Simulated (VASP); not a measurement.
# Si2As (P4/nmm) in VASP: relaxation of cell and atoms with PBE

Aim: the relaxation of cell and atoms of Si2As with PBE.

All numbers are computed with VASP 6.6.1; they aren't measurements. Logs are shortened: lines on timing, memory, paths and dates and some standing lists are left out, and cuts for length are marked.

### 1 The cell of the first run

The structure is tetragonal, space group P4/nmm (No. 129). The conventional cell has a = 3.650 Å, b = 3.650 Å, c = 7.750 Å, α = 90.00°, β = 90.00°, γ = 90.00°. Si (site symmetry 4mm) has 5 As at 2.59 to 3.33 Å and 4 Si at 2.78 Å within 3.4 Å. Si (site symmetry -4m2) has 8 Si at 2.58 to 2.78 Å and 4 As at 2.96 Å within 3.4 Å. As (site symmetry 4mm) has 9 Si at 2.59 to 3.33 Å within 3.4 Å.

### 2 Relaxation of cell and atoms, PBE

Input file INCAR:

```
SYSTEM = Si2As
ALGO     = Normal         ! electronic algorithm
EDIFF    = 1E-7           ! SCF threshold, eV
EDIFFG   = -0.08          ! ionic threshold
ENCUT    = 500            ! plane-wave cutoff, eV
GGA      = PE             ! functional
GGA_COMPAT= .FALSE.      
IBRION   = 2              ! ionic algorithm
ISIF     = 3              ! what is computed and relaxed
ISMEAR   = 0              ! smearing method
LASPH    = .TRUE.         ! aspherical terms in the spheres
LCHARG   = .FALSE.        ! write CHGCAR
LREAL    = .FALSE.        ! projectors in reciprocal space
LWAVE    = .FALSE.        ! write WAVECAR
NELM     = 120            ! most SCF steps
NELMIN   = 4            
NSW      = 36             ! ionic steps
PREC     = Accurate       ! precision mode
SIGMA    = 0.2            ! smearing width, eV
```

Input file KPOINTS:

```
k-points
0
G
  5 5 2
  0 0 0
```

Input file POSCAR:

```
Si2As
1.0
    3.6500000000      0.0000000000      0.0000000000
    0.0000000000      3.6500000000      0.0000000000
    0.0000000000      0.0000000000      7.7500000000
Si As
4 2
Direct
    0.5000000000      0.0000000000      0.2700000000
    0.5000000000      0.5000000000      0.0000000000
    0.0000000000      0.0000000000      0.0000000000
    0.0000000000      0.5000000000      0.7300000000
    0.0000000000      0.5000000000      0.3000000000
    0.5000000000      0.0000000000      0.7000000000
```

Potentials or basis: VASP PAW PBE potentials, release 64 (Si, As).

The run is started by

```sh
> cat potpaw_PBE.64/Si/POTCAR potpaw_PBE.64/As/POTCAR > POTCAR
> mpirun -np 1 vasp_std > vasp.out
```

OUTCAR:

```text
SYSTEM = Si2As
   EDIFF = 1E-7
   EDIFFG = -0.08
   ENCUT = 500
   GGA = PE
   IBRION = 2
   ISIF = 3
   ISMEAR = 0
   LASPH = .TRUE.
   LREAL = .FALSE.
   NELM = 120
   NELMIN = 4
   NSW = 36
   PREC = Accurate

 ion  position               nearest neighbor table
   1  0.500  0.000  0.270-   5 2.59   5 2.59   5 2.59   5 2.59   3 2.78   3 2.78   2 2.78   2 2.78

   2  0.500  0.500  0.000-   3 2.58   3 2.58   3 2.58   3 2.58   1 2.78   4 2.78   4 2.78   1 2.78
                             5 2.96   6 2.96   5 2.96   6 2.96
   3  0.000  0.000  0.000-   2 2.58   2 2.58   2 2.58   2 2.58   4 2.78   1 2.78   4 2.78   1 2.78
                             5 2.96   6 2.96   6 2.96   5 2.96
   4  0.000  0.500  0.730-   6 2.59   6 2.59   6 2.59   6 2.59   3 2.78   2 2.78   2 2.78   3 2.78

   5  0.000  0.500  0.300-   1 2.59   1 2.59   1 2.59   1 2.59   3 2.96   3 2.96   2 2.96   2 2.96

   6  0.500  0.000  0.700-   4 2.59   4 2.59   4 2.59   4 2.59   3 2.96   3 2.96   2 2.96   2 2.96

  LATTYP: Found a simple tetragonal cell.
 ALAT       =     3.6500000000
 C/A-ratio  =     2.1232876712

  Lattice vectors:

 A1 = (   3.6500000000,   0.0000000000,   0.0000000000)
 A2 = (   0.0000000000,   3.6500000000,   0.0000000000)
 A3 = (   0.0000000000,   0.0000000000,   7.7500000000)

Analysis of symmetry for initial positions (statically):
=====================================================================
 Subroutine PRICEL returns:
 Original cell was already a primitive cell.

 Routine SETGRP: Setting up the symmetry group for a
 simple tetragonal supercell.

 Subroutine GETGRP returns: Found 16 space group operations
 (whereof  8 operations were pure point group operations)
 out of a pool of 16 trial point group operations.

The static configuration has the point symmetry D_2d.
 The point group associated with its full space group is D_4h.

Analysis of symmetry for dynamics (positions and initial velocities):
=====================================================================
 Subroutine PRICEL returns:
 Original cell was already a primitive cell.

 Routine SETGRP: Setting up the symmetry group for a
 simple tetragonal supercell.

 Subroutine GETGRP returns: Found 16 space group operations
 (whereof  8 operations were pure point group operations)
 out of a pool of 16 trial point group operations.

The dynamic configuration has the point symmetry D_2d.
 The point group associated with its full space group is D_4h.

 Subroutine INISYM returns: Found 16 space group operations
 (whereof  8 operations are pure point group operations),
 and found     1 'primitive' translations

----------------------------------------------------------------------------------------

                                     Primitive cell

  volume of cell :     103.2494

  direct lattice vectors                    reciprocal lattice vectors
     3.650000000  0.000000000  0.000000000     0.273972603  0.000000000  0.000000000
     0.000000000  3.650000000  0.000000000     0.000000000  0.273972603  0.000000000
     0.000000000  0.000000000  7.750000000     0.000000000  0.000000000  0.129032258

  length of vectors
     3.650000000  3.650000000  7.750000000     0.273972603  0.273972603  0.129032258

  position of ions in fractional coordinates (direct lattice)
     0.500000000  0.000000000  0.270000000
     0.500000000  0.500000000  0.000000000
     0.000000000  0.000000000  0.000000000
     0.000000000  0.500000000  0.730000000
     0.000000000  0.500000000  0.300000000
     0.500000000  0.000000000  0.700000000

  ion indices of the primitive-cell ions
   primitive index   ion index
                 1           1
                 2           2
                 3           3
                 4           4
                 5           5
                 6           6

----------------------------------------------------------------------------------------

 KPOINTS: k-points

Automatic generation of k-mesh.
 Grid dimensions read from file:
 generate k-points for:    5    5    2

 Generating k-lattice:

  Cartesian coordinates                     Fractional coordinates (reciprocal lattice)
     0.054794521  0.000000000  0.000000000     0.200000000  0.000000000  0.000000000
     0.000000000  0.054794521  0.000000000     0.000000000  0.200000000  0.000000000
     0.000000000  0.000000000  0.064516129     0.000000000  0.000000000  0.500000000

  Length of vectors
     0.054794521  0.054794521  0.064516129

  Shift w.r.t. Gamma in fractional coordinates (k-lattice)
     0.000000000  0.000000000  0.000000000

 Subroutine IBZKPT returns following result:
 ===========================================

 Found     12 irreducible k-points:

 Following reciprocal coordinates:
            Coordinates               Weight
  0.000000  0.000000  0.000000      1.000000
  0.200000  0.000000  0.000000      4.000000
  0.400000  0.000000  0.000000      4.000000
  0.200000  0.200000  0.000000      4.000000
  0.400000  0.200000  0.000000      8.000000
  0.400000  0.400000  0.000000      4.000000
  0.000000  0.000000  0.500000      1.000000
  0.200000  0.000000  0.500000      4.000000
  0.400000  0.000000  0.500000      4.000000
  0.200000  0.200000  0.500000      4.000000
  0.400000  0.200000  0.500000      8.000000
  0.400000  0.400000  0.500000      4.000000
   k-points           NKPTS =     12   k-points in BZ     NKDIM =     12   number of bands    NBANDS=     17
   number of dos      NEDOS =    301   number of ions     NIONS =      6
   total plane-waves  NPLWV =  47040
   dimension x,y,z NGX =    28 NGY =   28 NGZ =   60
   dimension x,y,z NGXF=    56 NGYF=   56 NGZF=  120
   ions per type =               4   2
   NGX,Y,Z   is equivalent  to a cutoff of  12.75, 12.75, 12.87 a.u.
   NGXF,Y,Z  is equivalent  to a cutoff of  25.51, 25.51, 25.74 a.u.
 SYSTEM =  Si2As
   PREC   = accura    normal or accurate (medium, high low for compatibility)
   ISTART =      0    job   : 0-new  1-cont  2-samecut
   ICHARG =      2    charge: 1-file 2-atom 10-const
   ISPIN  =      1    spin polarized calculation?
   LNONCOLLINEAR =      F non collinear calculations
   LSORBIT =      F    spin-orbit coupling
   LASPH  =      T    aspherical Exc in radial PAW
   ENCUT  =  500.0 eV  36.75 Ry    6.06 a.u.   6.65  6.65 14.13*2*pi/ulx,y,z
   NELM   =    120;   NELMIN=  4; NELMDL= -5     # of ELM steps
   EDIFF  = 0.1E-06   stopping-criterion for ELM
   LREAL  =      F    real-space projection
   EDIFFG = -.8E-01   stopping-criterion for IOM
   NSW    =     36    number of steps for IOM
   IBRION =      2    ionic relax: 0-MD 1-quasi-New 2-CG
   NFREE  =      1    steps in history (QN), initial steepest desc. (CG)
   ISIF   =      3    stress and relaxation
   ISYM   =      2    0-nonsym 1-usesym 2-fastsym
   POTIM  = 0.5000    time-step for ionic-motion
   TEBEG  =    0.0;   TEEND  =   0.0 temperature during run
   PSTRESS=    0.0 pullay stress
   NELECT =      26.0000    total number of electrons
   NUPDOWN=      -1.0000    fix difference up-down
   EMIN   =  10.00;   EMAX   =-10.00  energy-range for DOS
   EFERMI =   0.00;   METHOD = LEGACY
   ISMEAR =     0;   SIGMA  =   0.20  broadening in eV -4-tet -1-fermi 0-gaus
   EFERMI_NEDOS =   21; number of points for ismear=-14 and -15
   IALGO  =     38    algorithm
   IMIX   =      4    mixing-type and parameters
     AMIX     =   0.40;   BMIX     =  1.00
     AMIX_MAG =   1.60;   BMIX_MAG =  1.00
  volume/ion in A,a.u.               =      17.21       116.13
  Fermi-wavevector in a.u.,A,eV,Ry     =   1.033801  1.953600 14.541142  1.068744
  Thomas-Fermi vector in A             =   2.168065
   LORBIT       =      0    0 simple, 1 ext, 2 COOP (PROOUT), +10 PAW based schemes
   GGA     = PE    functional components
   LHFCALC =     F    Hartree Fock is set to
   AEXX    =    0.0000 exact exchange contribution
   IVDW    =     0    specifies the selected vdW correction
   LEPSILON=     F    determine dielectric tensor
   LRPA    =     F    only Hartree local field effects (RPA)
 conjugate gradient relaxation of ions
 non-spin polarized calculation
 Gauss-broadening in eV      SIGMA  =   0.20
  energy-cutoff  :      500.00
  volume of cell :      103.25
 maximum number of plane-waves:      2644
 NGX is ok and might be reduce to    28

--------------------------------------- Ionic step        1  -------------------------------------------

 number of electron      25.9999994 magnetization

 Free energy of the ion-electron system (eV)
  ---------------------------------------------------
  ext. energy  EPLUGINS =         0.00000000
  ---------------------------------------------------
  free energy    TOTEN  =       -28.08883947 eV

  energy without entropy =      -28.03489414  energy(sigma->0) =      -28.06186680

------------------------ aborting loop because EDIFF is reached ----------------------------------------

  FORCE on cell =-STRESS in cart. coord.  units (eV):
  Direction    XX          YY          ZZ          XY          YZ          ZX
  --------------------------------------------------------------------------------------
  -------------------------------------------------------------------------------------
  Total        1.2712983      1.2712983      0.8796042      0.0000000     -0.0000000      0.0000000
  in kB       19.7274341     19.7274341     13.6493027      0.0000000     -0.0000000      0.0000000
  external PRESSURE =      17.7013903 kB  Pullay stress =       0.0000000 kB
[... 101 lines left out ...]
  FREE ENERGIE OF THE ION-ELECTRON SYSTEM (eV)
  ---------------------------------------------------
  free  energy   TOTEN  =       -28.1459995878 eV

  energy  without entropy=      -28.0783121752  energy(sigma->0) =      -28.11215588

[... ionic steps 4 to 11 ...]

--------------------------------------- Ionic step       12  -------------------------------------------

 number of electron      26.0000001 magnetization

------------------------ aborting loop because EDIFF is reached ----------------------------------------

  FORCE on cell =-STRESS in cart. coord.  units (eV):
  Direction    XX          YY          ZZ          XY          YZ          ZX
  --------------------------------------------------------------------------------------
  -------------------------------------------------------------------------------------
  Total       -0.0231804     -0.0231804     -0.3620646      0.0000000      0.0000000      0.0000000
  in kB       -0.3693487     -0.3693487     -5.7690148      0.0000000      0.0000000      0.0000000
  external PRESSURE =      -2.1692374 kB  Pullay stress =       0.0000000 kB
[... 65 lines left out ...]
  energy  without entropy=      -28.3289197592  energy(sigma->0) =      -28.35064536

--------------------------------------- Ionic step       14  -------------------------------------------

 number of electron      26.0000000 magnetization

 Free energy of the ion-electron system (eV)
  ---------------------------------------------------
  ext. energy  EPLUGINS =         0.00000000
  ---------------------------------------------------
  free energy    TOTEN  =       -28.37550890 eV

  energy without entropy =      -28.33270770  energy(sigma->0) =      -28.35410830

 E-fermi :   8.0874     XC(G=0): -10.7814

 val. band max:        8.0672271149   @ k =   0.4000   0.0000   0.5000
 cond. band min:       8.1754826752   @ k =   0.0000   0.0000   0.5000
 fundamental gap:      0.1082555603
 Fermi energy:         8.0873908887

 k-point     1 :       0.0000    0.0000    0.0000
  band No.  band energies     occupation
      1      -6.3448      2.00000
      2      -4.4230      2.00000
      3      -3.0480      2.00000
      4       1.9671      2.00000
      5       3.9079      2.00000
      6       3.9079      2.00000
[... 9 lines left out ...]
     16       8.9695      0.00000
     17      11.9007      0.00000
[... 251 lines left out ...]
  FREE ENERGIE OF THE ION-ELECTRON SYSTEM (eV)
  ---------------------------------------------------
  free  energy   TOTEN  =       -28.3755088974 eV

  energy  without entropy=      -28.3327076953  energy(sigma->0) =      -28.35410830

 reached required accuracy - stopping structural energy minimisation
```

It took 3.6 min on 1 thread of Intel Xeon 8481C, shared host; peak memory 0.21 GiB.

What came out:

```
Free energy                           : -28.3755 eV
Relaxed volume                        : 16.72 Å³/atom
Relaxed cell                          : a = 3.708 Å, b = 3.708 Å, c = 7.300 Å, α = 90.00°, β = 90.00°, γ = 90.00°
Space group after relaxing (to 0.1 Å) : P4/nmm (No. 129)
Energy gained by relaxing             : 47.8 meV/atom
Ionic steps                           : 14
Pressure after relaxing               : 0.0 GPa
Largest force after relaxing          : 0.055 eV/Å
Band gap on the k mesh                : zero (bands 13 and 14 overlap by 2.05 eV)
```

Forces in eV/Å, atoms in the order of the input:
```
Si   0.000  0.000  0.022
Si   0.000  0.000  0.000
Si   0.000  0.000  0.000
Si   0.000  0.000 -0.022
As   0.000  0.000 -0.055
As   0.000  0.000  0.055
```

Stress tensor (GPa, compression positive):
```
 0.18  0.00  0.00
 0.00  0.18  0.00
 0.00  0.00 -0.37
```

Step by step:
```
step  energy change (eV)  largest force (eV/Å)  pressure (GPa)  volume (Å³)
   1              0.0000                0.7435            1.77       103.25
   2             -0.0532                0.4781           -0.88       106.12
   3             -0.0572                0.3911           -1.72       107.17
   4             -0.1111                0.3376           -1.47       105.93
   5             -0.2316                0.1640           -0.38       102.21
   6             -0.0480                0.6461            4.87        94.90
   7             -0.2508                0.2020            0.68       100.39
   8             -0.2596                0.2776           -0.72       101.43
   9             -0.2636                0.2625           -0.28       101.08
  10             -0.2746                0.1864           -0.11       100.58
  11             -0.2789                0.1110            0.15       100.07
  12             -0.2834                0.1059           -0.22       100.55
  13             -0.2835                0.1048           -0.28       100.64
  14             -0.2867                0.0552            0.00       100.35
```

Final structure:
```cif
data_structure
_symmetry_space_group_name_H-M 'P 1'
_symmetry_Int_Tables_number 1
_cell_length_a 3.7076
_cell_length_b 3.7076
_cell_length_c 7.3000
_cell_angle_alpha 90.000
_cell_angle_beta 90.000
_cell_angle_gamma 90.000
_cell_volume 100.35
loop_
_atom_site_label
_atom_site_type_symbol
_atom_site_fract_x
_atom_site_fract_y
_atom_site_fract_z
_atom_site_occupancy
Si1 Si 0.50000 0.00000 0.27225 1
Si2 Si 0.50000 0.50000 0.00000 1
Si3 Si 0.00000 0.00000 0.00000 1
Si4 Si 0.00000 0.50000 0.72775 1
As1 As 0.00000 0.50000 0.34047 1
As2 As 0.50000 0.00000 0.65953 1
```

Caveat: the k points lie up to 0.43 Å⁻¹ apart in the final cell, too coarse for converged energies and pressures of a metal; the relaxation stopped at a loose force limit of 0.08 eV/Å, so its end isn't a converged minimum.

The gap in the log of VASP goes by the Fermi energy; the results here count the filled bands.